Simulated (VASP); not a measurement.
# AlCu3 in VASP: further runs

AlCu3 is run at these levels: r2SCAN; tasks: relaxation of cell and atoms, single point.

Program: VASP 6.6.1. These are calculated values, not measurements. Logs are shortened: lines on timing, memory, paths and dates and some standing lists are left out, and cuts for length are marked.

## (1) The cell of the first run

The structure is cubic, space group Pm-3m (No. 221). The conventional cell has a = 3.637 Å, b = 3.637 Å, c = 3.637 Å, α = 90.00°, β = 90.00°, γ = 90.00°. Al (site symmetry m-3m) has 12 Cu at 2.57 Å within 3.4 Å. Within 3.4 Å of Cu (site symmetry 4/mmm) lie 4 Al at 2.57 Å and 8 Cu at 2.57 Å.

## (2) Relaxation of cell and atoms, r2SCAN

Input file POSCAR:

```
AlCu3
1.0
    3.6373766700      0.0000000000      0.0000000000
    0.0000000000      3.6373766700      0.0000000000
    0.0000000000      0.0000000000      3.6373766700
Al Cu
1 3
Direct
    0.0000000000      0.0000000000      0.0000000000
    0.5000000000      0.5000000000      0.0000000000
    0.5000000000      0.0000000000      0.5000000000
    0.0000000000      0.5000000000      0.5000000000
```

Input file INCAR.step1:

```
SYSTEM = AlCu3
PREC = Accurate
ENCUT = 600
ISMEAR = 0
SIGMA = 0.1
LREAL = .FALSE.
LASPH = .TRUE.
NELM = 60
GGA = PE
ALGO = Normal
EDIFF = 1E-4
LWAVE = .TRUE.
LCHARG = .FALSE.
```

Input file INCAR.step2:

```
SYSTEM = AlCu3
PREC = Accurate
ENCUT = 600
EDIFF = 1E-6
ISMEAR = 0
SIGMA = 0.1
LREAL = .FALSE.
LASPH = .TRUE.
NELM = 60
ALGO = Normal
ISIF = 3
LWAVE = .FALSE.
LCHARG = .FALSE.
METAGGA = R2SCAN
LMIXTAU = .TRUE.
IBRION = 2
NSW = 100
EDIFFG = -0.005
ISTART = 1
```

Input file KPOINTS:

```
regular mesh
0
G
  12 12 12
  0 0 0
```

Potentials or basis: VASP PAW PBE potentials, release 64 (Al, Cu).

Run with:

```bash
> cat potpaw_PBE.64/Al/POTCAR potpaw_PBE.64/Cu/POTCAR > POTCAR
> cp INCAR.step1 INCAR
> mpirun -np 1 vasp_std > vasp.out
> cp INCAR.step2 INCAR
> mpirun -np 1 vasp_std > vasp.out
```

OUTCAR:

```text
SYSTEM = AlCu3
   PREC = Accurate
   ENCUT = 600
   EDIFF = 1E-6
   ISMEAR = 0
   LREAL = .FALSE.
   LASPH = .TRUE.
   NELM = 60
   ISIF = 3
   METAGGA = R2SCAN
   IBRION = 2
   NSW = 100
   EDIFFG = -0.005
   ISTART = 1

 ion  position               nearest neighbor table
   1  0.000  0.000  0.000-   2 2.57   3 2.57   4 2.57   3 2.57   4 2.57   2 2.57   4 2.57   4 2.57
                             2 2.57   3 2.57   3 2.57   2 2.57
   2  0.500  0.500  0.000-   1 2.57   3 2.57   4 2.57   3 2.57   4 2.57   1 2.57   3 2.57   3 2.57
                             1 2.57   4 2.57   4 2.57   1 2.57
   3  0.500  0.000  0.500-   1 2.57   2 2.57   4 2.57   1 2.57   2 2.57   2 2.57   4 2.57   2 2.57
                             1 2.57   4 2.57   1 2.57   4 2.57
   4  0.000  0.500  0.500-   1 2.57   2 2.57   3 2.57   1 2.57   2 2.57   1 2.57   3 2.57   1 2.57
                             2 2.57   3 2.57   2 2.57   3 2.57

  LATTYP: Found a simple cubic cell.
 ALAT       =     3.6373766700

  Lattice vectors:

 A1 = (   3.6373766700,   0.0000000000,   0.0000000000)
 A2 = (   0.0000000000,   3.6373766700,   0.0000000000)
 A3 = (   0.0000000000,   0.0000000000,   3.6373766700)

Analysis of symmetry for initial positions (statically):
=====================================================================
 Subroutine PRICEL returns:
 Original cell was already a primitive cell.

 Routine SETGRP: Setting up the symmetry group for a
 simple cubic supercell.

 Subroutine GETGRP returns: Found 48 space group operations
 (whereof 48 operations were pure point group operations)
 out of a pool of 48 trial point group operations.

The static configuration has the point symmetry O_h .

Analysis of symmetry for dynamics (positions and initial velocities):
=====================================================================
 Subroutine PRICEL returns:
 Original cell was already a primitive cell.

 Routine SETGRP: Setting up the symmetry group for a
 simple cubic supercell.

 Subroutine GETGRP returns: Found 48 space group operations
 (whereof 48 operations were pure point group operations)
 out of a pool of 48 trial point group operations.

The dynamic configuration has the point symmetry O_h .

 Subroutine INISYM returns: Found 48 space group operations
 (whereof 48 operations are pure point group operations),
 and found     1 'primitive' translations

----------------------------------------------------------------------------------------

                                     Primitive cell

  volume of cell :      48.1243

  direct lattice vectors                    reciprocal lattice vectors
[... 104 lines left out ...]
   EMIN   =  10.00;   EMAX   =-10.00  energy-range for DOS
   EFERMI =   0.00;   METHOD = LEGACY
   ISMEAR =     0;   SIGMA  =   0.10  broadening in eV -4-tet -1-fermi 0-gaus
   EFERMI_NEDOS =   21; number of points for ismear=-14 and -15
   IALGO  =     38    algorithm
   IMIX   =      4    mixing-type and parameters
     AMIX     =   0.40;   BMIX     =  1.00
     AMIX_MAG =   1.60;   BMIX_MAG =  1.00
  volume/ion in A,a.u.               =      12.03        81.19
  Fermi-wavevector in a.u.,A,eV,Ry     =   1.486121  2.808361 30.049207  2.208554
  Thomas-Fermi vector in A             =   2.599447
   LORBIT       =      0    0 simple, 1 ext, 2 COOP (PROOUT), +10 PAW based schemes
   METAGGA = R2SCAN    functional components
   LHFCALC =     F    Hartree Fock is set to
   AEXX    =    0.0000 exact exchange contribution
   IVDW    =     0    specifies the selected vdW correction
   LEPSILON=     F    determine dielectric tensor
   LRPA    =     F    only Hartree local field effects (RPA)
 conjugate gradient relaxation of ions
 non-spin polarized calculation
 Gauss-broadening in eV      SIGMA  =   0.10
  energy-cutoff  :      600.00
  volume of cell :       48.12
 maximum number of plane-waves:      1640
 NGX is ok and might be reduce to    30

--------------------------------------- Ionic step        1  -------------------------------------------

 number of electron      35.9999979 magnetization

 Free energy of the ion-electron system (eV)
  ---------------------------------------------------
  ext. energy  EPLUGINS =         0.00000000
  ---------------------------------------------------
  free energy    TOTEN  =       -39.97973526 eV

  energy without entropy =      -39.97522267  energy(sigma->0) =      -39.97747896

------------------------ aborting loop because EDIFF is reached ----------------------------------------

  FORCE on cell =-STRESS in cart. coord.  units (eV):
  Direction    XX          YY          ZZ          XY          YZ          ZX
  --------------------------------------------------------------------------------------
  -------------------------------------------------------------------------------------
  Total        0.2769720      0.2769720      0.2769720      0.0000000      0.0000000     -0.0000000
  in kB        9.2210764      9.2210764      9.2210764      0.0000000      0.0000000     -0.0000000
  external PRESSURE =       9.2210764 kB  Pullay stress =       0.0000000 kB
[... 63 lines left out ...]
--------------------------------------- Ionic step        3  -------------------------------------------

 number of electron      35.9999980 magnetization

 Free energy of the ion-electron system (eV)
  ---------------------------------------------------
  ext. energy  EPLUGINS =         0.00000000
  ---------------------------------------------------
  free energy    TOTEN  =       -39.98053942 eV

  energy without entropy =      -39.97607258  energy(sigma->0) =      -39.97830600

 E-fermi :   8.4563     XC(G=0): -13.3208

 val. band max:        8.4298802036   @ k =   0.2500   0.1667   0.1667
 cond. band min:       8.5461228087   @ k =   0.1667   0.0833   0.0833
 fundamental gap:      0.1162426051
 Fermi energy:         8.4562921697

 k-point     1 :       0.0000    0.0000    0.0000
  band No.  band energies     occupation
      1      -2.6461      2.00000
      2       2.9306      2.00000
      3       3.4935      2.00000
      4       3.4935      2.00000
      5       3.8003      2.00000
      6       3.8003      2.00000
[... 589 lines left out ...]
     21      15.0236      0.00000
     22      15.0816      0.00000

 [... further k-points ...]

------------------------ aborting loop because EDIFF is reached ----------------------------------------

  FORCE on cell =-STRESS in cart. coord.  units (eV):
  Direction    XX          YY          ZZ          XY          YZ          ZX
  --------------------------------------------------------------------------------------
  -------------------------------------------------------------------------------------
  Total        0.0049029      0.0049029      0.0049029      0.0000000      0.0000000     -0.0000000
  in kB        0.1622420      0.1622420      0.1622420      0.0000000      0.0000000     -0.0000000
  external PRESSURE =       0.1622420 kB  Pullay stress =       0.0000000 kB
[... 19 lines left out ...]
  FREE ENERGIE OF THE ION-ELECTRON SYSTEM (eV)
  ---------------------------------------------------
  free  energy   TOTEN  =       -39.9805394230 eV

  energy  without entropy=      -39.9760725838  energy(sigma->0) =      -39.97830600

 reached required accuracy - stopping structural energy minimisation
```

OSZICAR.step1:

```text
N       E                     dE             d eps       ncg     rms          rms(c)
DAV:   1     0.261410442714E+03    0.26141E+03   -0.17685E+04  3776   0.287E+03
DAV:   2    -0.234917396240E+01   -0.26376E+03   -0.25747E+03  3696   0.415E+02
DAV:   3    -0.194453201530E+02   -0.17096E+02   -0.16447E+02  4330   0.160E+02
DAV:   4    -0.198220949287E+02   -0.37677E+00   -0.37585E+00  5782   0.254E+01
DAV:   5    -0.198261981901E+02   -0.41033E-02   -0.41030E-02  5720   0.236E+00    0.171E+01
DAV:   6    -0.186741604887E+02    0.11520E+01   -0.60695E+01  4324   0.191E+02    0.112E+01
DAV:   7    -0.156447540511E+02    0.30294E+01   -0.13263E+01  4376   0.892E+01    0.914E-01
DAV:   8    -0.156383576477E+02    0.63964E-02   -0.58341E-01  5400   0.118E+01    0.130E+00
DAV:   9    -0.156082907957E+02    0.30067E-01   -0.66037E-02  5138   0.604E+00    0.114E-01
DAV:  10    -0.156082885490E+02    0.22467E-05   -0.18180E-03  4386   0.530E-01    0.666E-02
DAV:  11    -0.156081915876E+02    0.96961E-04   -0.42906E-04  3942   0.472E-01
   1 F= -.15608192E+02 E0= -.15605802E+02  d E =-.477961E-02
```

Run time: 12 min. Hardware: 1 thread of AMD EPYC 7R13 (Zen 3), shared host; peak memory 0.22 GiB.

What came out:

```
Free energy                           : -39.9805 eV
Relaxed volume                        : 12.10 Å³/atom
Relaxed cell                          : a = 3.645 Å, b = 3.645 Å, c = 3.645 Å, α = 90.00°, β = 90.00°, γ = 90.00°
Space group after relaxing (to 0.1 Å) : Pm-3m (No. 221)
Energy gained by relaxing             : 0.2 meV/atom
Ionic steps                           : 3
Pressure after relaxing               : 0.0 GPa
Band gap on the k mesh                : zero (bands 18 and 19 overlap by 5.78 eV)
```

Step by step:
```
step  energy change (eV)  largest force (eV/Å)  pressure (GPa)  volume (Å³)
   1              0.0000                0.0000            0.92        48.12
   2             -0.0004                0.0000           -0.77        48.61
   3             -0.0008                0.0000            0.02        48.42
```

Final structure:
```
Al Cu
1.0
     3.64474    0.00000    0.00000
     0.00000    3.64474    0.00000
     0.00000    0.00000    3.64474
Al Cu
1 3
Direct
  0.00000 0.00000 0.00000
  0.50000 0.50000 0.00000
  0.50000 0.00000 0.50000
  0.00000 0.50000 0.50000
```

Caveat: the PAW data sets were made with another functional, which shifts forces and pressure a little.

## (3) Single point, r2SCAN (shear of c along a, cell held: +2.0 %)

Input file POSCAR:

```
AlCu3
1.0
    3.6418163312      0.0000000000      0.0000000000
    0.0000000000      3.6418163312      0.0000000000
    0.0728363266      0.0000000000      3.6418163312
Al Cu
1 3
Direct
    0.0000000000      0.0000000000      0.0000000000
    0.5000000000      0.5000000000      0.0000000000
    0.5000000000      0.0000000000      0.5000000000
    0.0000000000      0.5000000000      0.5000000000
```

Input file INCAR.step1:

```
SYSTEM = AlCu3
ALGO = Normal
EDIFF = 1E-4
ENCUT = 520
GGA = PE
ISMEAR = 0
KPAR = 4
LASPH = .True.
LCHARG = .False.
LREAL = .False.
LWAVE = .True.
NBANDS = 26
NELM = 100
PREC = Accurate
SIGMA = 0.1
```

Input file INCAR.step2:

```
SYSTEM = AlCu3
ALGO = Normal
EDIFF = 1E-6
ENCUT = 520
ISIF = 2
ISMEAR = 0
ISTART = 1
KPAR = 4
LASPH = .True.
LCHARG = .False.
LMIXTAU = .True.
LREAL = .False.
LWAVE = .False.
METAGGA = R2SCAN
NBANDS = 26
NELM = 100
PREC = Accurate
SIGMA = 0.1
```

Input file KPOINTS:

```
k-points
0
Gamma
  14 14 14
  0 0 0
```

Potentials or basis: VASP PAW PBE potentials, release 64 (Al, Cu).

Run with:

```bash
> cat potpaw_PBE.64/Al/POTCAR potpaw_PBE.64/Cu/POTCAR > POTCAR
> cp INCAR.step1 INCAR
> mpirun -np 4 vasp_std > vasp.out
> cp INCAR.step2 INCAR
> mpirun -np 4 vasp_std > vasp.out
```

OUTCAR:

```text
SYSTEM = AlCu3
   EDIFF = 1E-6
   ENCUT = 520
   ISIF = 2
   ISMEAR = 0
   ISTART = 1
   LASPH = .True.
   LREAL = .False.
   METAGGA = R2SCAN
   NELM = 100
   PREC = Accurate

 ion  position               nearest neighbor table
   1  0.000  0.000  0.000-   3 2.55   3 2.55   2 2.58   2 2.58   2 2.58   2 2.58   4 2.58   4 2.58
                             4 2.58   4 2.58   3 2.60   3 2.60
   2  0.500  0.500  0.000-   4 2.55   4 2.55   1 2.58   1 2.58   1 2.58   1 2.58   3 2.58   3 2.58
[... 904 lines left out ...]
  Direction    XX          YY          ZZ          XY          YZ          ZX
  --------------------------------------------------------------------------------------
  -------------------------------------------------------------------------------------
  Total        0.1153522      0.1258158      0.1385456      0.0000000      0.0000000     -0.5639508
  in kB        3.8263283      4.1734169      4.5956747      0.0000000      0.0000000    -18.7067216
  external PRESSURE =       4.1984733 kB  Pullay stress =       0.0000000 kB

 VOLUME and BASIS-vectors are now :
 -----------------------------------------------------------------------------
  energy-cutoff  :      520.00
  volume of cell :       48.30
      direct lattice vectors                 reciprocal lattice vectors
     3.641816331  0.000000000  0.000000000     0.274588257  0.000000000 -0.005491765
     0.000000000  3.641816331  0.000000000     0.000000000  0.274588257  0.000000000
     0.072836327  0.000000000  3.641816331     0.000000000  0.000000000  0.274588257

 POSITION                                       TOTAL-FORCE (eV/Angst)
 -----------------------------------------------------------------------------------
      0.00000      0.00000      0.00000        -0.000000      0.000000      0.000000
      1.82091      1.82091      0.00000        -0.000000      0.000000      0.000000
      1.85733      0.00000      1.82091         0.000000      0.000000      0.000000
      0.03642      1.82091      1.82091        -0.000000      0.000000      0.000000
 -----------------------------------------------------------------------------------
    total drift:                                0.000000      0.000000      0.000000

  FREE ENERGIE OF THE ION-ELECTRON SYSTEM (eV)
  ---------------------------------------------------
  free  energy   TOTEN  =       -39.9686487240 eV

  energy  without entropy=      -39.9624050249  energy(sigma->0) =      -39.96552687
```

OSZICAR.step1:

```text
N       E                     dE             d eps       ncg     rms          rms(c)
DAV:   1     0.251496437577E+03    0.25150E+03   -0.15606E+04 42872   0.217E+03
DAV:   2    -0.101549877579E+01   -0.25251E+03   -0.24181E+03 41634   0.352E+02
DAV:   3    -0.193927222647E+02   -0.18377E+02   -0.17580E+02 47296   0.134E+02
DAV:   4    -0.198045720212E+02   -0.41185E+00   -0.41063E+00 61750   0.229E+01
DAV:   5    -0.198112846652E+02   -0.67126E-02   -0.67118E-02 64264   0.233E+00    0.171E+01
DAV:   6    -0.187259571686E+02    0.10853E+01   -0.41424E+01 48792   0.159E+02    0.113E+01
DAV:   7    -0.156465646301E+02    0.30794E+01   -0.10378E+01 50506   0.750E+01    0.876E-01
DAV:   8    -0.156350386733E+02    0.11526E-01   -0.42168E-01 60798   0.998E+00    0.132E+00
DAV:   9    -0.156050652705E+02    0.29973E-01   -0.63482E-02 50204   0.593E+00    0.618E-02
DAV:  10    -0.156052947137E+02   -0.22944E-03   -0.30219E-03 60610   0.127E+00    0.698E-02
DAV:  11    -0.156052906972E+02    0.40165E-05   -0.21595E-04 32750   0.637E-01
   1 F= -.15605291E+02 E0= -.15602108E+02  d E =-.636495E-02
```

It took 29 min on 4 MPI ranks of Oxide Virtual Turin-like, shared host; peak memory 0.81 GiB.

Results:

```
Free energy            : -39.9686 eV
Pressure               : 0.4 GPa
Band gap on the k mesh : zero (bands 18 and 19 overlap by 5.86 eV)
```

Stress tensor (GPa, compression positive):
```
 0.38  0.00 -1.87
 0.00  0.42  0.00
-1.87  0.00  0.46
```

Caveat: the cell differs from its parent crystal (shear of c along a, cell held: +2.0 %); the PAW data sets were made with another functional, which shifts forces and pressure a little.

The gap in the log of VASP goes by the Fermi energy; the results here count the filled bands.